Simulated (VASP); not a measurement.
# TiB2 (P6/mmm) in VASP: single point with PBE+D3(BJ)

Aim: the single point of TiB2 with PBE+D3(BJ).

Everything below comes from runs of VASP 6.6.1. Logs are shortened: lines on timing, memory, paths and dates and some standing lists are left out, and cuts for length are marked.

## (1) The cell of the first run

It takes space group P6/mmm (No. 191, hexagonal). The conventional cell has a = 3.029 Å, b = 3.029 Å, c = 3.228 Å, α = 90.00°, β = 90.00°, γ = 120.00°. Within 3.1 Å of Ti (site symmetry 6/mmm) lie 12 B at 2.38 Å and 6 Ti at 3.03 Å. Within 2.4 Å of B (site symmetry -6m2) lie 3 B at 1.75 Å and 6 Ti at 2.38 Å.

## (2) Single point, PBE+D3(BJ)

The input, INCAR:

```
  PREC = Accurate
  ENCUT = 500
  EDIFF = 1E-6
  ISMEAR = -1
  SIGMA = 0.1
  LREAL = F
  LASPH = T
  NELM = 120
  ALGO = Normal
  ISIF = 2
  LWAVE = F
  LCHARG = F
  GGA = PE
  IVDW = 12
  NBANDS = 16
  GGA_COMPAT = F
```

The input, KPOINTS:

```
regular mesh
0
Gamma
  10 10 8
```

The input, POSCAR:

```
TiB2
1.0
    3.0292000000      0.0000000000      0.0000000000
   -1.5146000000      2.6233641500      0.0000000000
    0.0000000000      0.0000000000      3.2284000000
Ti B
1 2
Direct
    0.0000000000      0.0000000000      0.0000000000
    0.3333333333      0.6666666667      0.5000000000
    0.6666666667      0.3333333333      0.5000000000
```

Potentials or basis: VASP PAW PBE potentials, release 64 (Ti_sv, B).

Command:

```sh
cat potpaw_PBE.64/Ti_sv/POTCAR potpaw_PBE.64/B/POTCAR > POTCAR
mpirun -np 1 vasp_std > vasp.out
```

OUTCAR:

```text
PREC = Accurate
   ENCUT = 500
   EDIFF = 1E-6
   ISMEAR = -1
   LREAL = F
   LASPH = T
   NELM = 120
   ISIF = 2
   GGA = PE
   IVDW = 12
 IVDW          = 12

 ion  position               nearest neighbor table
   1  0.000  0.000  0.000-   2 2.38   2 2.38   3 2.38   3 2.38   2 2.38   3 2.38   2 2.38   3 2.38
                             3 2.38   3 2.38   2 2.38   2 2.38
   2  0.333  0.667  0.500-   3 1.75   3 1.75   3 1.75   1 2.38   1 2.38   1 2.38   1 2.38   1 2.38
                             1 2.38
   3  0.667  0.333  0.500-   2 1.75   2 1.75   2 1.75   1 2.38   1 2.38   1 2.38   1 2.38   1 2.38
                             1 2.38

  LATTYP: Found a hexagonal cell.
 ALAT       =     3.0292000000
 C/A-ratio  =     1.0657599366

  Lattice vectors:

 A1 = (   3.0292000000,   0.0000000000,   0.0000000000)
 A2 = (  -1.5146000000,   2.6233641500,   0.0000000000)
 A3 = (   0.0000000000,   0.0000000000,   3.2284000000)

Analysis of symmetry for initial positions (statically):
=====================================================================
 Subroutine PRICEL returns:
 Original cell was already a primitive cell.

 Routine SETGRP: Setting up the symmetry group for a
 hexagonal supercell.

 Subroutine GETGRP returns: Found 24 space group operations
 (whereof 24 operations were pure point group operations)
 out of a pool of 24 trial point group operations.

The static configuration has the point symmetry D_6h.

Analysis of symmetry for dynamics (positions and initial velocities):
=====================================================================
 Subroutine PRICEL returns:
 Original cell was already a primitive cell.

 Routine SETGRP: Setting up the symmetry group for a
 hexagonal supercell.

 Subroutine GETGRP returns: Found 24 space group operations
 (whereof 24 operations were pure point group operations)
 out of a pool of 24 trial point group operations.

The dynamic configuration has the point symmetry D_6h.

 Subroutine INISYM returns: Found 24 space group operations
 (whereof 24 operations are pure point group operations),
 and found     1 'primitive' translations

----------------------------------------------------------------------------------------

                                     Primitive cell

  volume of cell :      25.6551

  direct lattice vectors                    reciprocal lattice vectors
     3.029200000  0.000000000  0.000000000     0.330120164  0.190594966  0.000000000
    -1.514600000  2.623364150  0.000000000     0.000000000  0.381189931  0.000000000
     0.000000000  0.000000000  3.228400000     0.000000000  0.000000000  0.309750960

  length of vectors
     3.029200000  3.029199997  3.228400000     0.381189931  0.381189931  0.309750960

  position of ions in fractional coordinates (direct lattice)
     0.000000000  0.000000000  0.000000000
     0.333333333  0.666666667  0.500000000
     0.666666667  0.333333333  0.500000000

  ion indices of the primitive-cell ions
   primitive index   ion index
                 1           1
                 2           2
                 3           3

----------------------------------------------------------------------------------------

 KPOINTS: regular mesh

Automatic generation of k-mesh.
 Grid dimensions read from file:
 generate k-points for:   10   10    8

 Generating k-lattice:

  Cartesian coordinates                     Fractional coordinates (reciprocal lattice)
     0.033012016  0.019059497  0.000000000     0.100000000  0.000000000  0.000000000
     0.000000000  0.038118993  0.000000000     0.000000000  0.100000000  0.000000000
     0.000000000  0.000000000  0.038718870     0.000000000  0.000000000  0.125000000

  Length of vectors
     0.038118993  0.038118993  0.038718870

  Shift w.r.t. Gamma in fractional coordinates (k-lattice)
     0.000000000  0.000000000  0.000000000

 Subroutine IBZKPT returns following result:
 ===========================================

 Found     70 irreducible k-points:

 Following reciprocal coordinates:
            Coordinates               Weight
  0.000000  0.000000  0.000000      1.000000
  0.100000  0.000000  0.000000      6.000000
  0.200000  0.000000  0.000000      6.000000
  0.300000  0.000000  0.000000      6.000000
  0.400000 -0.000000  0.000000      6.000000
  0.500000  0.000000  0.000000      3.000000
[... 16 lines left out ...]
  0.300000  0.100000  0.125000     24.000000
  0.400000  0.100000  0.125000     24.000000
 [... further k-points ...]
   k-points           NKPTS =     70   k-points in BZ     NKDIM =     70   number of bands    NBANDS=     16
   number of dos      NEDOS =    301   number of ions     NIONS =      3
   total plane-waves  NPLWV =  13824
   dimension x,y,z NGX =    24 NGY =   24 NGZ =   24
   dimension x,y,z NGXF=    48 NGYF=   48 NGZF=   48
   ions per type =               1   2
   NGX,Y,Z   is equivalent  to a cutoff of  13.17, 13.17, 12.36 a.u.
   NGXF,Y,Z  is equivalent  to a cutoff of  26.34, 26.34, 24.72 a.u.
 SYSTEM =  unknown system
   PREC   = accura    normal or accurate (medium, high low for compatibility)
   ISTART =      0    job   : 0-new  1-cont  2-samecut
   ICHARG =      2    charge: 1-file 2-atom 10-const
   ISPIN  =      1    spin polarized calculation?
   LNONCOLLINEAR =      F non collinear calculations
   LSORBIT =      F    spin-orbit coupling
   LASPH  =      T    aspherical Exc in radial PAW
   ENCUT  =  500.0 eV  36.75 Ry    6.06 a.u.   5.52  5.52  5.89*2*pi/ulx,y,z
   NELM   =    120;   NELMIN=  2; NELMDL= -5     # of ELM steps
   EDIFF  = 0.1E-05   stopping-criterion for ELM
   LREAL  =      F    real-space projection
   EDIFFG = 0.1E-04   stopping-criterion for IOM
   NSW    =      0    number of steps for IOM
   IBRION =     -1    ionic relax: 0-MD 1-quasi-New 2-CG
   NFREE  =      0    steps in history (QN), initial steepest desc. (CG)
   ISIF   =      2    stress and relaxation
   ISYM   =      2    0-nonsym 1-usesym 2-fastsym
   POTIM  = 0.5000    time-step for ionic-motion
   TEBEG  =    0.0;   TEEND  =   0.0 temperature during run
   PSTRESS=    0.0 pullay stress
   NELECT =      18.0000    total number of electrons
   NUPDOWN=      -1.0000    fix difference up-down
   EMIN   =  10.00;   EMAX   =-10.00  energy-range for DOS
   EFERMI =   0.00;   METHOD = LEGACY
   ISMEAR =    -1;   SIGMA  =   0.10  broadening in eV -4-tet -1-fermi 0-gaus
   EFERMI_NEDOS =   21; number of points for ismear=-14 and -15
   IALGO  =     38    algorithm
   IMIX   =      4    mixing-type and parameters
     AMIX     =   0.40;   BMIX     =  1.00
     AMIX_MAG =   1.60;   BMIX_MAG =  1.00
  volume/ion in A,a.u.               =       8.55        57.71
  Fermi-wavevector in a.u.,A,eV,Ry     =   1.454703  2.748990 28.792122  2.116161
  Thomas-Fermi vector in A             =   2.571823
   LORBIT       =      0    0 simple, 1 ext, 2 COOP (PROOUT), +10 PAW based schemes
   GGA     = PE    functional components
   LHFCALC =     F    Hartree Fock is set to
   AEXX    =    0.0000 exact exchange contribution
   IVDW    =    12    specifies the selected vdW correction
   LEPSILON=     F    determine dielectric tensor
   LRPA    =     F    only Hartree local field effects (RPA)
 non-spin polarized calculation
  energy-cutoff  :      500.00
  volume of cell :       25.66
 maximum number of plane-waves:       672
 NGX is ok and might be reduce to    24

 number of electron      18.0000002 magnetization

 Free energy of the ion-electron system (eV)
  ---------------------------------------------------
  ext. energy  EPLUGINS =         0.00000000
  ---------------------------------------------------
  free energy    TOTEN  =       -24.43149941 eV

  energy without entropy =      -24.41454543  energy(sigma->0) =      -24.42302242

 E-fermi :   9.9498     XC(G=0): -12.7683

 val. band max:        9.9469629282   @ k =   0.1000   0.0000   0.3750
 cond. band min:       9.9577757393   @ k =   0.4000   0.2000   0.0000
 fundamental gap:      0.0108128112
 Fermi energy:         9.9498457099

 k-point     1 :       0.0000    0.0000    0.0000
  band No.  band energies     occupation
      1     -46.9585      2.00000
      2     -23.3070      2.00000
      3     -22.9968      2.00000
      4     -22.9968      2.00000
      5      -3.5072      2.00000
      6       7.3987      2.00000
[... 8 lines left out ...]
     15      15.7697      0.00000
     16      16.9207      0.00000

 k-point     2 :       0.1000    0.0000    0.0000
  band No.  band energies     occupation
      1     -46.9533      2.00000
      2     -23.3004      2.00000
      3     -23.0365      2.00000
      4     -23.0058      2.00000
      5      -3.3151      2.00000
      6       6.8541      2.00000
[... 8 lines left out ...]
     15      16.8535      0.00000
     16      17.5357      0.00000

 k-point     3 :       0.2000    0.0000    0.0000
  band No.  band energies     occupation
      1     -46.9398      2.00000
      2     -23.2832      2.00000
      3     -23.1391      2.00000
      4     -23.0292      2.00000
      5      -2.7543      2.00000
      6       5.5331      2.00000
[... 8 lines left out ...]
     15      17.8414      0.00000
     16      18.9613      0.00000

 k-point     4 :       0.3000    0.0000    0.0000
  band No.  band energies     occupation
      1     -46.9230      2.00000
      2     -23.2638      2.00000
      3     -23.2619      2.00000
      4     -23.0581      2.00000
      5      -1.8646      2.00000
      6       3.9139      2.00000
[... 8 lines left out ...]
     15      17.2977      0.00000
     16      19.0652      0.00000
[... 324 lines left out ...]
 k-point    22 :       0.2000    0.1000    0.1250
  band No.  band energies     occupation
      1     -46.9267      2.00000
      2     -23.2970      2.00000
      3     -23.2073      2.00000
      4     -23.0553      2.00000
      5      -2.0554      2.00000
      6       4.7575      2.00000
[... 8 lines left out ...]
     15      18.0370      0.00000
     16      19.3789      0.00000

 k-point    23 :       0.3000    0.1000    0.1250
  band No.  band energies     occupation
      1     -46.9115      2.00000
      2     -23.3118      2.00000
      3     -23.2760      2.00000
      4     -23.0884      2.00000
      5      -1.0646      2.00000
      6       3.1733      2.00000
[... 8 lines left out ...]
     15      18.2888      0.00000
     16      19.7219      0.00000

 k-point    24 :       0.4000    0.1000    0.1250
  band No.  band energies     occupation
      1     -46.9020      2.00000
      2     -23.3748      2.00000
      3     -23.2637      2.00000
      4     -23.1089      2.00000
      5       0.1676      2.00000
      6       1.6136      2.00000
[... 8 lines left out ...]
     15      18.5868      0.00000
     16      19.5151      0.00000

 [... further k-points ...]

------------------------ aborting loop because EDIFF is reached ----------------------------------------

 Edisp (eV)   -1.25767

 E8    (eV) :    -0.5209

  FORCE on cell =-STRESS in cart. coord.  units (eV):
  Direction    XX          YY          ZZ          XY          YZ          ZX
  --------------------------------------------------------------------------------------
  -------------------------------------------------------------------------------------
  Total      -1.16132    -1.16132    -1.26838     0.00000     0.00000    -0.00000
  in kB     -72.52517   -72.52517   -79.21108     0.00000     0.00000    -0.00000
  external pressure =      -74.75 kB  Pullay stress =        0.00 kB

 VOLUME and BASIS-vectors are now :
 -----------------------------------------------------------------------------
  energy-cutoff  :      500.00
  volume of cell :       25.66
      direct lattice vectors                 reciprocal lattice vectors
     3.029200000  0.000000000  0.000000000     0.330120164  0.190594966  0.000000000
    -1.514600000  2.623364150  0.000000000     0.000000000  0.381189931  0.000000000
     0.000000000  0.000000000  3.228400000     0.000000000  0.000000000  0.309750960

 POSITION                                       TOTAL-FORCE (eV/Angst)
 -----------------------------------------------------------------------------------
      0.00000      0.00000      0.00000         0.000000     -0.000000     -0.000000
     -0.00000      1.74891      1.61420        -0.000000     -0.000000      0.000000
      1.51460      0.87445      1.61420         0.000000      0.000000     -0.000000
 -----------------------------------------------------------------------------------
    total drift:                               -0.000000      0.000000      0.000000

  FREE ENERGIE OF THE ION-ELECTRON SYSTEM (eV)
  ---------------------------------------------------
  free  energy   TOTEN  =       -25.6891660429 eV

  energy  without entropy=      -25.6722120542  energy(sigma->0) =      -25.68068905
```

Wall time 34 s (1 thread of Intel Xeon 8259CL, shared host); peak memory 0.17 GiB.

Results:

- Free energy: -25.6892 eV
- Pressure: -7.5 GPa
- Band gap on the k mesh: zero (bands 9 and 10 overlap by 0.56 eV)
- Dispersion energy per atom: -0.419 eV

Stress tensor (GPa, compression positive):
```
-7.25  0.00  0.00
 0.00 -7.25  0.00
 0.00  0.00 -7.92
```

Levels at points of the mesh, in eV from the Fermi level:
```csv
k point,band 6,band 7,band 8,band 9,band 10,band 11,band 12,band 13
"(0.00, 0.00, 0.00)",-2.55,-2.55,-2.28,-2.06,1.94,1.94,3.70,3.70
"(0.50, 0.00, 0.00)",-9.19,-3.22,-3.17,-2.21,1.38,2.79,3.26,3.41
"(0.00, 0.00, 0.50)",-7.56,-0.50,-0.50,-0.13,-0.13,0.48,0.48,1.69
"(0.50, 0.00, 0.50)",-7.50,-4.59,-3.77,-3.10,2.53,2.97,4.51,4.62
```

Caveat: three body term missing; the cell stands under tension.
